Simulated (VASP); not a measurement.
# Zn4Se3S in VASP: a series of runs

Runs on Zn4Se3S. Level: PBE. Tasks: single point, relaxation of cell and atoms.

Everything below comes from runs of VASP 6.6.1. Logs are shortened: lines on timing, memory, paths and dates and some standing lists are left out, and cuts for length are marked.

## (1) The cell of the first run

It takes space group I-42m (No. 121, tetragonal). The conventional cell has a = 5.507 Å, b = 5.507 Å, c = 11.014 Å, α = 90.00°, β = 90.00°, γ = 90.00°. Within 3.1 Å of Zn (site symmetry m) lie 3 Se at 2.38 Å and 1 S at 2.38 Å. Within 3.1 Å of Se (site symmetry -4) lie 4 Zn at 2.38 Å. Se (site symmetry -42m) has 4 Zn at 2.38 Å within 3.1 Å. Within 3.1 Å of S (site symmetry -42m) lie 4 Zn at 2.38 Å.

## (2) Single point, PBE

INCAR

```
PREC = Accurate ; ENCUT = 520
EDIFF = 1E-6 ; ISMEAR = 0
SIGMA = 0.1 ; LREAL = False
LASPH = True ; NELM = 100
ALGO = Normal ; ISIF = 2
LWAVE = False ; LCHARG = False
GGA = PE ; NBANDS = 46
```

KPOINTS

```
Automatic mesh
0
Gamma
  4 4 4
```

POSCAR

```
Zn4Se3S
1.0
   -2.7535024500      2.7535024500      5.5070048900
    2.7535024500     -2.7535024500      5.5070048900
    2.7535024500      2.7535024500     -5.5070048900
Zn Se S
4 3 1
Direct
    0.8750000000      0.3750000000      0.0000000000
    0.3750000000      0.8750000000      0.0000000000
    0.1250000000      0.1250000000      0.5000000000
    0.6250000000      0.6250000000      0.5000000000
    0.7500000000      0.2500000000      0.5000000000
    0.2500000000      0.7500000000      0.5000000000
    0.0000000000      0.0000000000      0.0000000000
    0.5000000000      0.5000000000      0.0000000000
```

Potentials or basis: VASP PAW PBE potentials, release 64 (Zn, Se, S).

Started as:

```sh
$ cat potpaw_PBE.64/Zn/POTCAR potpaw_PBE.64/Se/POTCAR potpaw_PBE.64/S/POTCAR > POTCAR
$ mpirun -np 1 vasp_std > vasp.out
```

OUTCAR:

```text
PREC = Accurate
   ENCUT = 520
   EDIFF = 1E-6
   ISMEAR = 0
   LREAL = False
   LASPH = True
   NELM = 100
   ISIF = 2
   GGA = PE

 ion  position               nearest neighbor table
   1  0.875  0.375  0.000-   6 2.38   7 2.38   8 2.38   5 2.38
   2  0.375  0.875  0.000-   5 2.38   7 2.38   8 2.38   6 2.38
   3  0.125  0.125  0.500-   5 2.38   6 2.38   8 2.38   7 2.38
   4  0.625  0.625  0.500-   5 2.38   6 2.38   7 2.38   8 2.38
   5  0.750  0.250  0.500-   1 2.38   3 2.38   4 2.38   2 2.38
   6  0.250  0.750  0.500-   2 2.38   3 2.38   4 2.38   1 2.38
   7  0.000  0.000  0.000-   1 2.38   2 2.38   3 2.38   4 2.38
   8  0.500  0.500  0.000-   1 2.38   2 2.38   4 2.38   3 2.38

  LATTYP: Found a body centered tetragonal cell.
 ALAT       =     5.5070049000
 C/A-ratio  =     1.9999999964

  Lattice vectors:

 A1 = (  -2.7535024500,   2.7535024500,   5.5070048900)
 A2 = (   2.7535024500,  -2.7535024500,   5.5070048900)
 A3 = (   2.7535024500,   2.7535024500,  -5.5070048900)

Analysis of symmetry for initial positions (statically):
=====================================================================
 Subroutine PRICEL returns:
 Original cell was already a primitive cell.

 Routine SETGRP: Setting up the symmetry group for a
 body centered tetragonal supercell.

 Subroutine GETGRP returns: Found  8 space group operations
 (whereof  8 operations were pure point group operations)
 out of a pool of 16 trial point group operations.

The static configuration has the point symmetry D_2d.

Analysis of symmetry for dynamics (positions and initial velocities):
=====================================================================
 Subroutine PRICEL returns:
 Original cell was already a primitive cell.

 Routine SETGRP: Setting up the symmetry group for a
 body centered tetragonal supercell.

 Subroutine GETGRP returns: Found  8 space group operations
 (whereof  8 operations were pure point group operations)
 out of a pool of 16 trial point group operations.

The dynamic configuration has the point symmetry D_2d.

 Subroutine INISYM returns: Found  8 space group operations
 (whereof  8 operations are pure point group operations),
 and found     1 'primitive' translations

----------------------------------------------------------------------------------------

                                     Primitive cell

  volume of cell :     167.0115

  direct lattice vectors                    reciprocal lattice vectors
    -2.753502450  2.753502450  5.507004890     0.000000000  0.181586909  0.090793455
     2.753502450 -2.753502450  5.507004890     0.181586909  0.000000000  0.090793455
     2.753502450  2.753502450 -5.507004890     0.181586909  0.181586909  0.000000000

  length of vectors
     6.744676000  6.744676000  6.744676000     0.203020337  0.203020337  0.256802670

  position of ions in fractional coordinates (direct lattice)
     0.875000000  0.375000000  0.000000000
     0.375000000  0.875000000  0.000000000
     0.125000000  0.125000000  0.500000000
     0.625000000  0.625000000  0.500000000
     0.750000000  0.250000000  0.500000000
     0.250000000  0.750000000  0.500000000
     0.000000000  0.000000000  0.000000000
     0.500000000  0.500000000  0.000000000

  ion indices of the primitive-cell ions
   primitive index   ion index
                 1           1
                 2           2
                 3           3
                 4           4
                 5           5
                 6           6
                 7           7
                 8           8

----------------------------------------------------------------------------------------

 KPOINTS: Automatic mesh

Automatic generation of k-mesh.
 Grid dimensions read from file:
 generate k-points for:    4    4    4

 Generating k-lattice:

  Cartesian coordinates                     Fractional coordinates (reciprocal lattice)
     0.000000000  0.045396727  0.022698364     0.250000000  0.000000000 -0.000000000
     0.045396727  0.000000000  0.022698364     0.000000000  0.250000000 -0.000000000
     0.045396727  0.045396727  0.000000000     0.000000000  0.000000000  0.250000000

  Length of vectors
     0.050755084  0.050755084  0.064200668

  Shift w.r.t. Gamma in fractional coordinates (k-lattice)
     0.000000000  0.000000000  0.000000000

 Subroutine IBZKPT returns following result:
 ===========================================

 Found     13 irreducible k-points:

 Following reciprocal coordinates:
            Coordinates               Weight
  0.000000  0.000000  0.000000      1.000000
  0.250000  0.000000 -0.000000      8.000000
  0.500000  0.000000 -0.000000      4.000000
  0.250000  0.250000 -0.000000      8.000000
  0.500000  0.250000 -0.000000     16.000000
 -0.250000  0.250000  0.000000      4.000000
  0.500000  0.500000 -0.000000      2.000000
  0.250000  0.250000  0.250000      2.000000
 -0.250000  0.250000  0.250000      4.000000
  0.500000  0.500000  0.250000      4.000000
 -0.250000  0.500000  0.250000      8.000000
 -0.250000 -0.250000  0.250000      2.000000
  0.500000  0.500000  0.500000      1.000000
   k-points           NKPTS =     13   k-points in BZ     NKDIM =     13   number of bands    NBANDS=     46
   number of dos      NEDOS =    301   number of ions     NIONS =      8
   total plane-waves  NPLWV = 125000
   dimension x,y,z NGX =    50 NGY =   50 NGZ =   50
   dimension x,y,z NGXF=   100 NGYF=  100 NGZF=  100
   ions per type =               4   3   1
   NGX,Y,Z   is equivalent  to a cutoff of  12.32, 12.32, 12.32 a.u.
   NGXF,Y,Z  is equivalent  to a cutoff of  24.65, 24.65, 24.65 a.u.
 SYSTEM =  unknown system
   PREC   = accura    normal or accurate (medium, high low for compatibility)
   ISTART =      0    job   : 0-new  1-cont  2-samecut
   ICHARG =      2    charge: 1-file 2-atom 10-const
   ISPIN  =      1    spin polarized calculation?
   LNONCOLLINEAR =      F non collinear calculations
   LSORBIT =      F    spin-orbit coupling
   LASPH  =      T    aspherical Exc in radial PAW
   ENCUT  =  520.0 eV  38.22 Ry    6.18 a.u.  12.54 12.54 12.54*2*pi/ulx,y,z
   NELM   =    100;   NELMIN=  2; NELMDL= -5     # of ELM steps
   EDIFF  = 0.1E-05   stopping-criterion for ELM
   LREAL  =      F    real-space projection
   EDIFFG = 0.1E-04   stopping-criterion for IOM
   NSW    =      0    number of steps for IOM
   IBRION =     -1    ionic relax: 0-MD 1-quasi-New 2-CG
   NFREE  =      0    steps in history (QN), initial steepest desc. (CG)
   ISIF   =      2    stress and relaxation
   ISYM   =      2    0-nonsym 1-usesym 2-fastsym
   POTIM  = 0.5000    time-step for ionic-motion
   TEBEG  =    0.0;   TEEND  =   0.0 temperature during run
   PSTRESS=    0.0 pullay stress
   NELECT =      72.0000    total number of electrons
   NUPDOWN=      -1.0000    fix difference up-down
   EMIN   =  10.00;   EMAX   =-10.00  energy-range for DOS
   EFERMI =   0.00;   METHOD = LEGACY
   ISMEAR =     0;   SIGMA  =   0.10  broadening in eV -4-tet -1-fermi 0-gaus
   EFERMI_NEDOS =   21; number of points for ismear=-14 and -15
   IALGO  =     38    algorithm
   IMIX   =      4    mixing-type and parameters
     AMIX     =   0.40;   BMIX     =  1.00
     AMIX_MAG =   1.60;   BMIX_MAG =  1.00
  volume/ion in A,a.u.               =      20.88       140.88
  Fermi-wavevector in a.u.,A,eV,Ry     =   1.236717  2.337056 20.809676  1.529468
  Thomas-Fermi vector in A             =   2.371314
   LORBIT       =      0    0 simple, 1 ext, 2 COOP (PROOUT), +10 PAW based schemes
   GGA     = PE    functional components
   LHFCALC =     F    Hartree Fock is set to
   AEXX    =    0.0000 exact exchange contribution
   IVDW    =     0    specifies the selected vdW correction
   LEPSILON=     F    determine dielectric tensor
   LRPA    =     F    only Hartree local field effects (RPA)
 non-spin polarized calculation
 Gauss-broadening in eV      SIGMA  =   0.10
  energy-cutoff  :      520.00
  volume of cell :      167.01
 maximum number of plane-waves:      4566
   NGX = 25   NGY = 25   NGZ = 25

 number of electron      71.9999986 magnetization

 Free energy of the ion-electron system (eV)
  ---------------------------------------------------
  ext. energy  EPLUGINS =         0.00000000
  ---------------------------------------------------
  free energy    TOTEN  =       -24.53261390 eV

  energy without entropy =      -24.53261390  energy(sigma->0) =      -24.53261390

 E-fermi :   2.6787     XC(G=0):  -9.6342

 val. band max:        2.1875673008   @ k =   0.0000   0.0000   0.0000
 cond. band min:       3.8968344590   @ k =   0.0000   0.0000   0.0000
 fundamental gap:      1.7092671581
 Fermi energy:         2.6786522559

 k-point     1 :       0.0000    0.0000    0.0000
  band No.  band energies     occupation
      1     -11.4245      2.00000
      2     -10.2786      2.00000
      3     -10.2678      2.00000
      4      -9.8705      2.00000
      5      -4.5525      2.00000
      6      -4.5210      2.00000
[... 38 lines left out ...]
     45       8.1254      0.00000
     46       8.1254      0.00000

 k-point     2 :       0.2500    0.0000   -0.0000
  band No.  band energies     occupation
      1     -11.2420      2.00000
      2     -10.3916      2.00000
      3     -10.3305      2.00000
      4      -9.9381      2.00000
      5      -4.5304      2.00000
      6      -4.4982      2.00000
[... 38 lines left out ...]
     45       8.6987      0.00000
     46       8.8810      0.00000

 k-point     3 :       0.5000    0.0000   -0.0000
  band No.  band energies     occupation
      1     -10.8710      2.00000
      2     -10.7107      2.00000
      3     -10.3771      2.00000
      4     -10.0085      2.00000
      5      -4.5153      2.00000
      6      -4.4699      2.00000
[... 479 lines left out ...]
     45       8.8270      0.00000
     46       8.8270      0.00000

 k-point    13 :       0.5000    0.5000    0.5000
  band No.  band energies     occupation
      1     -10.9656      2.00000
      2     -10.7877      2.00000
      3     -10.2740      2.00000
      4      -9.9430      2.00000
      5      -4.5833      2.00000
      6      -4.5386      2.00000
[... 38 lines left out ...]
     45      10.3681      0.00000
     46      10.3835      0.00000

------------------------ aborting loop because EDIFF is reached ----------------------------------------

  FORCE on cell =-STRESS in cart. coord.  units (eV):
  Direction    XX          YY          ZZ          XY          YZ          ZX
  --------------------------------------------------------------------------------------
  -------------------------------------------------------------------------------------
  Total        6.6971296      6.6971296      6.6880045      0.0000000      0.0000000      0.0000000
  in kB       64.2470066     64.2470066     64.1594677      0.0000000      0.0000000      0.0000000
  external PRESSURE =      64.2178270 kB  Pullay stress =       0.0000000 kB

 VOLUME and BASIS-vectors are now :
 -----------------------------------------------------------------------------
  energy-cutoff  :      520.00
  volume of cell :      167.01
      direct lattice vectors                 reciprocal lattice vectors
    -2.753502450  2.753502450  5.507004890     0.000000000  0.181586909  0.090793455
     2.753502450 -2.753502450  5.507004890     0.181586909  0.000000000  0.090793455
     2.753502450  2.753502450 -5.507004890     0.181586909  0.181586909  0.000000000

 POSITION                                       TOTAL-FORCE (eV/Angst)
 -----------------------------------------------------------------------------------
     -1.37675      1.37675      6.88376         0.403704     -0.403704     -0.388826
      1.37675     -1.37675      6.88376        -0.403704      0.403704     -0.388826
      1.37675      1.37675     -1.37675         0.403704      0.403704      0.388826
      1.37675      1.37675      4.13025        -0.403704     -0.403704      0.388826
     -0.00000      2.75350      2.75350         0.000000     -0.000000     -0.000000
      2.75350     -0.00000      2.75350         0.000000      0.000000     -0.000000
      0.00000      0.00000      0.00000         0.000000     -0.000000     -0.000000
      0.00000      0.00000      5.50700         0.000000     -0.000000     -0.000000
 -----------------------------------------------------------------------------------
    total drift:                                0.000001      0.000001     -0.000011

  FREE ENERGIE OF THE ION-ELECTRON SYSTEM (eV)
  ---------------------------------------------------
  free  energy   TOTEN  =       -24.5326138959 eV

  energy  without entropy=      -24.5326138959  energy(sigma->0) =      -24.53261390
```

It took 84 s on 1 thread of Intel Xeon 6975P-C (Granite Rapids), shared host; peak memory 0.38 GiB.

What came out:

- Free energy: -24.5326 eV
- Pressure: 6.4 GPa
- Largest force: 0.691 eV/Å
- Band gap on the k mesh: 1.71 eV

Forces on the atoms (eV/Å):
```
Zn   0.404 -0.404 -0.389
Zn  -0.404  0.404 -0.389
Zn   0.404  0.404  0.389
Zn  -0.404 -0.404  0.389
Se   0.000  0.000  0.000
Se   0.000  0.000  0.000
Se   0.000  0.000  0.000
S    0.000  0.000  0.000
```

Caveat: the cell stands under pressure.

(Part 1 of 3 ends here.)
